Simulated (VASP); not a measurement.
# B: relaxation of shape and atoms at fixed volume with PBEsol

Crystal: B.

```
B
1.0
     1.43982    0.00000    0.00000
    -0.71991    1.24692    0.00000
     0.00000    0.00000    5.93958
B
2
Direct
  0.33333 0.66667 0.25000
  0.66667 0.33333 0.75000
```

This isn't the form of B at room conditions, which is rhombohedral.

| Quantity | Value |
| --- | --- |
| Program | VASP 6.6.1 |
| Task | relaxation of shape and atoms at fixed volume |
| Functional | PBEsol |
| Potentials or basis | VASP PAW PBE potentials, release 64 (B) |
| Cutoff | 500 eV |
| k mesh | 21 × 21 × 11 |
| Occupations | fermi-dirac, width 0.08 eV |
| Spin | no spin polarisation |
| Dipole correction | no |
| Further INCAR settings | ALGO = Normal; EDIFF = 1e-07; IBRION = 2; EDIFFG = -0.005; NSW = 50; ISIF = 4 |

| Item | Value |
| --- | --- |
| Energy gained by relaxing | 1188.0 meV/atom |
| Ionic steps | 24 |
| Pressure after relaxing | 94.4 GPa |
| Band gap on the k mesh | zero (bands 3 and 4 overlap by 9.64 eV) |

The path:
```csv
step,energy change (eV),largest force (eV/Å),pressure (GPa),volume (Å³)
1,0.0000,0.0000,234.53,10.66
2,-2.3453,0.0000,55.92,10.66
3,-2.3355,0.0000,74.28,10.66
4,-2.3363,0.0000,75.39,10.66
5,-2.1073,0.0000,134.14,10.66
6,-2.3372,0.0000,76.62,10.66
7,-2.3632,0.0000,87.09,10.66
8,-2.3419,0.0000,107.71,10.66
9,-2.3734,0.0000,91.56,10.66
10,-2.3703,0.0000,99.12,10.66
11,-2.3759,0.0000,94.32,10.66
12,-2.3750,0.0000,96.15,10.66
13,-2.3750,0.0000,96.12,10.66
14,-2.3751,0.0000,96.01,10.66
15,-2.3751,0.0000,96.01,10.66
16,-2.3751,0.0000,96.00,10.66
17,-2.3751,0.0000,96.00,10.66
18,-2.3752,0.0000,95.98,10.66
19,-2.3752,0.0000,95.96,10.66
20,-2.3752,0.0000,95.91,10.66
21,-2.3753,0.0000,95.81,10.66
22,-2.3755,0.0000,95.60,10.66
23,-2.3757,0.0000,95.20,10.66
24,-2.3759,0.0000,94.39,10.66
```

Final structure:
```
B
1.0
     1.61721    0.00000    0.00000
    -0.80861    1.40055    0.00000
     0.00000    0.00000    4.70801
B
2
Direct
  0.33333 0.66667 0.25000
  0.66667 0.33333 0.75000
```

Levels at points of the mesh, in eV from the Fermi level:
```
           k point  band 1  band 2  band 3  band 4  band 5  band 6  band 7
(0.00, 0.00, 0.00)  -20.57  -16.51  -13.41   -2.36    8.71   28.39   28.64
```

Run time: 3 min on 1 thread of Intel(R) Xeon(R) Processor (Emerald Rapids) (shared host), peak memory 0.13 GiB.

Caveat: a cell axis changed by over 15 % at a fixed basis, so the end point is rough; the PAW data sets were made with another functional, which shifts forces and pressure a little.
